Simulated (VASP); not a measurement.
Set up this calculation in VASP 6.6.1, as the native input.

* Task: single point
* Functional: PBE
* Dispersion: D3(BJ)
* Potentials or basis: VASP PAW PBE potentials, release 64 (As)
* Cutoff: 400 eV
* k mesh: 12 × 12 × 1
* Occupations: gaussian, width 0.04 eV
* Spin: no spin polarisation
* Dipole correction: yes
* Further INCAR settings: ALGO = Normal; EDIFF = 1e-06; NBANDS = 12; NELMDL = -8

The structure of As lies in POSCAR:

```
As
1.0
    3.5065460140      0.0000000000      0.0000000000
   -1.7532730070      3.0367579276      0.0000000000
    0.0000000000      0.0000000000     24.0261921965
As
2
Direct
    0.6666666667      0.3333333333      0.6374390774
    0.3333333333      0.6666666667      0.6968918502
```

One way to write it, as run:

INCAR

```
PREC = Accurate ; ENCUT = 400
EDIFF = 1E-6 ; ISMEAR = 0
SIGMA = 0.04 ; LREAL = F
LASPH = T ; NELM = 120
ALGO = Normal ; ISIF = 2
LWAVE = F ; LCHARG = F
LDIPOL = T ; IDIPOL = 3
DIPOL = 0.5 0.5 0.667 ; GGA = PE
IVDW = 12 ; NBANDS = 12
GGA_COMPAT = F ; NELMDL = -8
```

KPOINTS

```
Automatic mesh
0
Gamma
  12 12 1
```

Potentials or basis: VASP PAW PBE potentials, release 64 (As).

Run with:

```sh
$ cat potpaw_PBE.64/As/POTCAR > POTCAR
$ mpirun -np 1 vasp_std > vasp.out
```

It gave:

```yaml
Largest_force: 0.072 eV/Å
Band_gap_on_the_k_mesh: 1.28 eV (least direct gap 2.17 eV)
Dispersion_energy_per_atom: -0.220 eV
```

Wall time 2 min on 1 thread of Intel(R) Xeon(R) Processor (Emerald Rapids) (shared host), peak memory 0.28 GiB.
